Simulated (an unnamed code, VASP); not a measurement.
# Two plane-wave programs on Eu

INCAR

```
SYSTEM = Eu
  PREC = Accurate
  ENCUT = 520
  EDIFF = 1E-8
  ISMEAR = -1
  SIGMA = 0.03
  LREAL = .FALSE.
  LASPH = .TRUE.
  NELM = 150
  ALGO = Normal
  ISIF = 2
  LWAVE = .FALSE.
  LCHARG = .FALSE.
  ISPIN = 2
  MAGMOM = 7
  LORBIT = 11
  LMAXMIX = 6
  GGA = PE
  LEFG = .TRUE.
  NBANDS = 18
```

KPOINTS

```
Automatic mesh
0
G
  12 12 12
  0 0 0
```

File POSCAR:

```
Eu
1.0
    0.0000000000      2.7599788724      2.7599788724
    2.7599788724      0.0000000000      2.7599788724
    2.7599788724      2.7599788724      0.0000000000
Eu
1
Direct
    0.0000000000      0.0000000000      0.0000000000
```

Input for the unnamed code:

```yaml
crystal:
  lattice:
    - [0.0, 2.7599788724, 2.7599788724]
    - [2.7599788724, 0.0, 2.7599788724]
    - [2.7599788724, 2.7599788724, 0.0]
  atoms:
    - { symbol: Eu, position: [0.0, 0.0, 0.0], spin: 7.0 }
magnetization:
  spin_polarized: true
kpoints:
  mp_grid: { grid: [12, 12, 12] }
scf:
  occupations: { method: fermi_dirac, width: 0.03 }
hamiltonian:
  xc: pbe
  pseudopotentials: { kind: paw }
output:
  forces: true
  stress: true
  eigenvalues: true
  efg: { contact_densities: true }
```

Change from the starting cell: volume scaled by 1.02, PAW files.

Alike in both runs: task electric field gradients; functional PBE; k mesh 12 × 12 × 12; occupations fermi-dirac, width 0.03 eV; collinear spin.

|  | VASP | unnamed code |
| --- | --- | --- |
| version | VASP 6.6.1 | unnamed code |
| potentials or method | VASP PAW PBE potentials, release 64 (Eu) | PAW with the unnamed code's default frozen-core files, scalar-relativistic |
| plane-wave cutoff (eV) | 520 | 420 |
| valence electrons in the cell | 17 | 17 |

The unnamed code gave:

| Quantity | Value |
| --- | --- |
| pressure (GPa) | -0.2 |
| net moment per atom (μB) | 7.56 |
| size of the moment on the site where the two differ most (μB) | 7.21 |

Q: Estimate VASP's values.

A: Pressure (GPa): -0.5; net moment per atom (μB): 7.55; size of the moment on the site where the two differ most (μB): 6.74.

Site moments also hang on the region over which each program counts them.

Spin-orbit coupling is off throughout.

How long it took:

|  | unnamed code | VASP |
| --- | --- | --- |
| wall time | 7.5 s | not given |
| run on | 1 thread | 1 core |
| processor | not recorded | Intel Xeon Platinum 8559C (Emerald Rapids) |
| launch command | `dft run input.yaml --threads 1 --pin off --max-ram 3072MiB --backend cpu --events-out ev --progress --plain --runs-dir out` | `mpirun -np 1 vasp_std > vasp.out` |

Each time is that of a single run on a shared host, so it is rough. A time includes anything else that the run computed. The unnamed code was a development build.
